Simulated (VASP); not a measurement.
# Sr2IrO4 (I4_1/acd) in VASP: single point with LDA

Aim: the single point of Sr2IrO4 with LDA.

All numbers are computed with VASP 6.6.1; they aren't measurements. Logs are shortened: lines on timing, memory, paths and dates and some standing lists are left out, and cuts for length are marked.

### Step 1. The cell of the first run

The structure is tetragonal, space group I4_1/acd (No. 142). The conventional cell has a = 5.383 Å, b = 5.383 Å, c = 25.537 Å, α = 90.00°, β = 90.00°, γ = 90.00°. Sr (site symmetry 2) has 9 O at 2.41 to 3.04 Å and 4 Ir at 3.31 Å within 3.4 Å. Ir (site symmetry -4) has 6 O at 1.96 to 2.04 Å within 2.6 Å. O (site symmetry 2) has 1 Ir at 2.04 Å and 5 Sr at 2.43 to 2.69 Å within 2.7 Å. Within 2.6 Å of O (site symmetry 2) lie 2 Ir at 1.96 Å and 2 Sr at 2.41 Å.

### Step 2. Single point, LDA

Input file INCAR:

```
PREC = Accurate
ENCUT = 520
EDIFF = 1E-6
ISMEAR = -1
SIGMA = 0.15
LREAL = Auto
LASPH = True
NELM = 80
ALGO = Normal
ISIF = 2
LWAVE = False
LCHARG = False
GGA = CA
NBANDS = 126
LUSENCCL = False
```

Input file KPOINTS:

```
regular mesh
0
Gamma
  10 10 10
```

Input file POSCAR:

```
Sr2IrO4
1.0
   -2.6915072116      2.6915072116     12.7683925272
    2.6915072116     -2.6915072116     12.7683925272
    2.6915072116      2.6915072116    -12.7683925272
Sr Ir O
8 4 16
Direct
    0.1748635380      0.1748635380      0.0000000000
    0.9248635380      0.4248635380      0.5000000000
    0.0751364620      0.5751364620      0.5000000000
    0.3251364620      0.3251364620      0.0000000000
    0.5751364620      0.0751364620      0.5000000000
    0.8251364620      0.8251364620      0.0000000000
    0.6748635380      0.6748635380      0.0000000000
    0.4248635380      0.9248635380      0.5000000000
    0.5000000000      0.5000000000      0.0000000000
    0.2500000000      0.7500000000      0.5000000000
    0.7500000000      0.2500000000      0.5000000000
    0.0000000000      0.0000000000      0.0000000000
    0.0798946159      0.0798946159      0.0000000000
    0.8298946159      0.3298946159      0.5000000000
    0.1701053841      0.6701053841      0.5000000000
    0.4201053841      0.4201053841      0.0000000000
    0.6701053841      0.1701053841      0.5000000000
    0.9201053841      0.9201053841      0.0000000000
    0.5798946159      0.5798946159      0.0000000000
    0.3298946159      0.8298946159      0.5000000000
    0.4410739220      0.4410739220      0.3821478440
    0.1910739220      0.3089260780      0.5000000000
    0.0589260780      0.0589260780      0.6178521560
    0.8089260780      0.6910739220      0.5000000000
    0.3089260780      0.8089260780      0.1178521560
    0.5589260780      0.9410739220      0.0000000000
    0.6910739220      0.1910739220      0.8821478440
    0.9410739220      0.5589260780      0.0000000000
```

Potentials or basis: VASP PAW LDA potentials, release 64 (Sr_sv, Ir, O).

Command:

```console
$ cat potpaw_LDA.64/Sr_sv/POTCAR potpaw_LDA.64/Ir/POTCAR potpaw_LDA.64/O/POTCAR > POTCAR
$ mpirun -np 1 vasp_std > vasp.out
```

OUTCAR:

```text
PREC = Accurate
   ENCUT = 520
   EDIFF = 1E-6
   ISMEAR = -1
   LREAL = Auto
   LASPH = True
   NELM = 80
   ISIF = 2
   GGA = CA

 ion  position               nearest neighbor table
   1  0.175  0.175  0.000-  21 2.41  23 2.41  13 2.43  15 2.69  17 2.69  15 2.69  17 2.69  26 3.04
                            28 3.04  10 3.31  11 3.31  10 3.31  11 3.31   5 3.71   3 3.71   5 3.71
   2  0.925  0.425  0.500-  22 2.41  24 2.41  14 2.43  16 2.69  18 2.69  18 2.69  16 2.69  27 3.04
                            25 3.04  12 3.31   9 3.31  12 3.31   9 3.31   4 3.71   6 3.71   4 3.71
   3  0.075  0.575  0.500-  22 2.41  24 2.41  15 2.43  13 2.69  19 2.69  13 2.69  19 2.69  25 3.04
                            27 3.04   9 3.31  12 3.31  12 3.31   9 3.31   7 3.71   1 3.71   7 3.71
   4  0.325  0.325  0.000-  23 2.41  21 2.41  16 2.43  20 2.69  14 2.69  14 2.69  20 2.69  26 3.04
                            28 3.04  11 3.31  10 3.31  10 3.31  11 3.31   2 3.71   8 3.71   2 3.71
   5  0.575  0.075  0.500-  25 2.41  27 2.41  17 2.43  19 2.69  13 2.69  13 2.69  19 2.69  22 3.04
                            24 3.04  12 3.31   9 3.31   9 3.31  12 3.31   1 3.71   7 3.71   1 3.71
   6  0.825  0.825  0.000-  26 2.41  28 2.41  18 2.43  14 2.69  20 2.69  14 2.69  20 2.69  23 3.04
                            21 3.04  10 3.31  11 3.31  11 3.31  10 3.31   8 3.71   2 3.71   8 3.71
   7  0.675  0.675  0.000-  26 2.41  28 2.41  19 2.43  17 2.69  15 2.69  17 2.69  15 2.69  21 3.04
                            23 3.04  11 3.31  10 3.31  11 3.31  10 3.31   3 3.71   5 3.71   3 3.71
   8  0.425  0.925  0.500-  27 2.41  25 2.41  20 2.43  18 2.69  16 2.69  16 2.69  18 2.69  22 3.04
                            24 3.04   9 3.31  12 3.31   9 3.31  12 3.31   6 3.71   4 3.71   6 3.71
   9  0.500  0.500  0.000-  24 1.96  25 1.96  27 1.96  22 1.96  16 2.04  19 2.04   2 3.31   3 3.31
[... 9 lines left out ...]
  15  0.170  0.670  0.500-  10 2.04   3 2.43   7 2.69   1 2.69   1 2.69   7 2.69
  16  0.420  0.420  0.000-   9 2.04   4 2.43   2 2.69   8 2.69   2 2.69   8 2.69
  17  0.670  0.170  0.500-  11 2.04   5 2.43   1 2.69   7 2.69   1 2.69   7 2.69
  18  0.920  0.920  0.000-  12 2.04   6 2.43   8 2.69   2 2.69   2 2.69   8 2.69
[... 8 lines left out ...]
  27  0.691  0.191  0.882-   9 1.96  12 1.96   8 2.41   5 2.41   2 3.04   3 3.04
  28  0.941  0.559  0.000-  10 1.96  11 1.96   6 2.41   7 2.41   1 3.04   4 3.04

  LATTYP: Found a body centered tetragonal cell.
 ALAT       =     5.3830144232
 C/A-ratio  =     4.7439562756

  Lattice vectors:

 A1 = (  -2.6915072116,   2.6915072116,  12.7683925272)
 A2 = (   2.6915072116,  -2.6915072116,  12.7683925272)
 A3 = (   2.6915072116,   2.6915072116, -12.7683925272)

Analysis of symmetry for initial positions (statically):
=====================================================================
 Subroutine PRICEL returns:
 Original cell was already a primitive cell.

 Routine SETGRP: Setting up the symmetry group for a
 body centered tetragonal supercell.

 Subroutine GETGRP returns: Found 16 space group operations
[... 185 lines left out ...]
   EFERMI =   0.00;   METHOD = LEGACY
   ISMEAR =    -1;   SIGMA  =   0.15  broadening in eV -4-tet -1-fermi 0-gaus
   EFERMI_NEDOS =   21; number of points for ismear=-14 and -15
   IALGO  =     38    algorithm
   IMIX   =      4    mixing-type and parameters
     AMIX     =   0.40;   BMIX     =  1.00
     AMIX_MAG =   1.60;   BMIX_MAG =  1.00
  volume/ion in A,a.u.               =      13.21        89.17
  Fermi-wavevector in a.u.,A,eV,Ry     =   1.359746  2.569547 25.155924  1.848908
  Thomas-Fermi vector in A             =   2.486467
   LORBIT       =      0    0 simple, 1 ext, 2 COOP (PROOUT), +10 PAW based schemes
   GGA     = CA    functional components
   LHFCALC =     F    Hartree Fock is set to
   AEXX    =    0.0000 exact exchange contribution
   IVDW    =     0    specifies the selected vdW correction
   LEPSILON=     F    determine dielectric tensor
   LRPA    =     F    only Hartree local field effects (RPA)
 non-spin polarized calculation
  energy-cutoff  :      520.00
  volume of cell :      369.99
 maximum number of plane-waves:     10002
   NGX = 49   NGY = 49   NGZ = 49

 number of electron     212.0000040 magnetization

 Free energy of the ion-electron system (eV)
  ---------------------------------------------------
  ext. energy  EPLUGINS =         0.00000000
  ---------------------------------------------------
  free energy    TOTEN  =      -207.31927763 eV

  energy without entropy =     -206.47811786  energy(sigma->0) =     -206.89869775

 E-fermi :   4.7553     XC(G=0): -11.5706

 val. band max:        4.7549889281   @ k =  -0.2000  -0.3000   0.1000
 cond. band min:       4.7580646849   @ k =  -0.3000   0.3000   0.1000
 fundamental gap:      0.0030757568
 Fermi energy:         4.7553372061

 k-point     1 :       0.0000    0.0000    0.0000
  band No.  band energies     occupation
      1     -29.0336      2.00000
      2     -29.0097      2.00000
      3     -28.9543      2.00000
      4     -28.9323      2.00000
      5     -28.9323      2.00000
      6     -28.9300      2.00000
[... 2893 lines left out ...]
    117       8.9340      0.00000
    118       9.0405      0.00000

 [... further k-points ...]

 [bands above 118 left out]

------------------------ aborting loop because EDIFF is reached ----------------------------------------

  FORCE on cell =-STRESS in cart. coord.  units (eV):
  Direction    XX          YY          ZZ          XY          YZ          ZX
  --------------------------------------------------------------------------------------
  -------------------------------------------------------------------------------------
  Total        4.6381979      4.6381979      4.9447276      0.0000000     -0.0000000      0.0000000
  in kB       20.0850327     20.0850327     21.4124143      0.0000000     -0.0000000      0.0000000
  external PRESSURE =      20.5274933 kB  Pullay stress =       0.0000000 kB

 VOLUME and BASIS-vectors are now :
 -----------------------------------------------------------------------------
  energy-cutoff  :      520.00
  volume of cell :      369.99
      direct lattice vectors                 reciprocal lattice vectors
    -2.691507212  2.691507212 12.768392527     0.000000000  0.185769519  0.039159197
     2.691507212 -2.691507212 12.768392527     0.185769519  0.000000000  0.039159197
     2.691507212  2.691507212-12.768392527     0.185769519  0.185769519  0.000000000

 POSITION                                       TOTAL-FORCE (eV/Angst)
 -----------------------------------------------------------------------------------
      0.00000      0.00000      4.46545        -0.000000      0.000000     -0.050557
      0.00000      2.69151     10.84965        -0.000000      0.000000     -0.050557
      2.69151     -0.00000      1.91874        -0.000000      0.000000      0.050557
      0.00000      0.00000      8.30294        -0.000000      0.000000      0.050557
     -0.00000      2.69151      1.91874        -0.000000      0.000000      0.050557
      0.00000      0.00000     21.07133        -0.000000      0.000000      0.050557
[... 20 lines left out ...]
      1.02855      3.72006      0.00000        -0.032901     -0.032901      0.000000
     -1.02855      1.02855     19.15259         0.032901     -0.032901      0.000000
 -----------------------------------------------------------------------------------
    total drift:                               -0.000000      0.000000      0.000000

  FREE ENERGIE OF THE ION-ELECTRON SYSTEM (eV)
  ---------------------------------------------------
  free  energy   TOTEN  =      -207.3192776266 eV

  energy  without entropy=     -206.4781178641  energy(sigma->0) =     -206.89869775
```

OSZICAR:

```text
N       E                     dE             d eps       ncg     rms          rms(c)
DAV:   1     0.196534619962E+04    0.19653E+04   -0.10849E+05 25720   0.167E+03
DAV:   2     0.461448724351E+02   -0.19192E+04   -0.18316E+04 25956   0.432E+02
DAV:   3    -0.224876671328E+03   -0.27102E+03   -0.26382E+03 34748   0.156E+02
DAV:   4    -0.242804584007E+03   -0.17928E+02   -0.17704E+02 37984   0.410E+01
DAV:   5    -0.243700916861E+03   -0.89633E+00   -0.89458E+00 43816   0.742E+00    0.966E+01
DAV:   6    -0.210187516106E+03    0.33513E+02   -0.22635E+02 34952   0.508E+01    0.630E+01
DAV:   7    -0.208545817383E+03    0.16417E+01   -0.41683E+01 36864   0.307E+01    0.317E+01
DAV:   8    -0.207367347161E+03    0.11785E+01   -0.62404E+00 39296   0.124E+01    0.480E+00
DAV:   9    -0.207317612851E+03    0.49734E-01   -0.74512E-01 37126   0.329E+00    0.229E+00
DAV:  10    -0.207322194104E+03   -0.45813E-02   -0.62621E-02 38416   0.655E-01    0.209E+00
DAV:  11    -0.207323545352E+03   -0.13512E-02   -0.32535E-02 33588   0.714E-01    0.138E+00
DAV:  12    -0.207320056847E+03    0.34885E-02   -0.10979E-02 34512   0.453E-01    0.757E-01
DAV:  13    -0.207319301833E+03    0.75501E-03   -0.54168E-03 32420   0.245E-01    0.277E-01
DAV:  14    -0.207319285001E+03    0.16832E-04   -0.69787E-04 33440   0.828E-02    0.946E-02
DAV:  15    -0.207319278943E+03    0.60571E-05   -0.55310E-05 40152   0.229E-02    0.231E-02
DAV:  16    -0.207319277501E+03    0.14426E-05   -0.17017E-05 28672   0.134E-02    0.116E-02
DAV:  17    -0.207319277627E+03   -0.12576E-06   -0.17810E-06 17104   0.601E-03
   1 F= -.20731928E+03 E0= -.20689870E+03  d E =-.841160E+00
```

stdout:

```text
Offloading initialized ...    1 GPUs detected
 POSCAR found type information on POSCAR SrIrO
 POSCAR found :  3 types and      28 ions
 scaLAPACK will be used selectively (only on CPU)
 LDA part: xc-table for (Slater(with rela. corr.)+CA(PZ))
 , standard interpolation
 POSCAR, INCAR and KPOINTS ok, starting setup
 FFT: planning ... GRIDC
 FFT: planning ... GRID_SOFT
 FFT: planning ... GRID
 WAVECAR not read
 entering main loop
```

Wall time 48 min (1 × NVIDIA H100 80GB with 1 thread of AMD EPYC 7R13 (Zen 3), shared host); peak memory 4.3 GiB.

Results:

- Free energy: -207.3193 eV
- Pressure: 2.1 GPa
- Largest force: 0.123 eV/Å
- Band gap on the k mesh: zero (bands 106 and 107 overlap by 0.83 eV)

Forces on the atoms (eV/Å):
```
Sr   0.000  0.000 -0.051
Sr   0.000  0.000 -0.051
Sr   0.000  0.000  0.051
Sr   0.000  0.000  0.051
Sr   0.000  0.000  0.051
Sr   0.000  0.000  0.051
Sr   0.000  0.000 -0.051
Sr   0.000  0.000 -0.051
Ir   0.000  0.000  0.000
Ir   0.000  0.000  0.000
Ir   0.000  0.000  0.000
Ir   0.000  0.000  0.000
O    0.000  0.000  0.123
O    0.000  0.000  0.123
O    0.000  0.000 -0.123
O    0.000  0.000 -0.123
O    0.000  0.000 -0.123
O    0.000  0.000 -0.123
O    0.000  0.000  0.123
O    0.000  0.000  0.123
O   -0.033 -0.033  0.000
O    0.033 -0.033  0.000
O    0.033  0.033  0.000
O   -0.033  0.033  0.000
O    0.033  0.033  0.000
O   -0.033  0.033  0.000
O   -0.033 -0.033  0.000
O    0.033 -0.033  0.000
```

Caveat: spin-orbit coupling is left out, which moves the levels of the heavy elements.
